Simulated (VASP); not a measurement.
Input of a VASP 6.6.1 run:

File INCAR:

```
SYSTEM = PrGaSe2
PREC = Accurate
ENCUT = 690
EDIFF = 1E-6
ISMEAR = 0
SIGMA = 0.1
LREAL = .False.
LASPH = .True.
NELM = 300
ALGO = All
ISIF = 2
LWAVE = .False.
LCHARG = .False.
GGA = PE
NBANDS = 27
GGA_COMPAT = .False.
LMAXMIX = 6
ISEARCH = 1
KPAR = 4
```

File KPOINTS:

```
Automatic mesh
0
Gamma
  4 4 4
  0 0 0
```

File POSCAR:

```
PrGaSe2
1.0
    4.6002919100      0.0000000000      0.0000000000
    0.0000000000      4.6002919100      0.0000000000
    0.0000000000      0.0000000000      4.6139386300
Pr Ga Se
1 1 2
Direct
    0.0000000000      0.0000000000      0.0000000000
    0.5000000000      0.5000000000      0.0000000000
    0.5000000000      0.0000000000      0.5000000000
    0.0000000000      0.5000000000      0.5000000000
```

Potentials or basis: VASP PAW PBE potentials, release 64 (Pr, Ga_d, Se).

Launch:

```sh
$ cat potpaw_PBE.64/Pr/POTCAR potpaw_PBE.64/Ga_d/POTCAR potpaw_PBE.64/Se/POTCAR > POTCAR
$ mpirun -np 4 vasp_std > vasp.out
```

Estimate the band gap on the k mesh.

zero (bands 19 and 20 overlap by 0.26 eV).

Predict the pressure.

-5.2 GPa.

Stress tensor (GPa, compression positive):
```
 -0.53   0.00   0.00
  0.00  -0.53   0.00
  0.00   0.00 -14.57
```

Caveat: the stress differs along the axes, from -15 to -1 GPa; spin-orbit coupling is left out, which moves the levels of the heavy elements; the run has no spin polarisation; semilocal functionals describe open f shells poorly, which spoils levels, moments and volumes. With open d or f shells a metallic result of PBE can be an artefact of self-interaction; +U or a hybrid may open a gap.

Run time: the PBE single point behind this (4 atoms in its input) needed 4.8 min (wall time) on 4 MPI ranks of AMD EPYC 7R43 (Zen 3). The host was shared, so the time is rough.
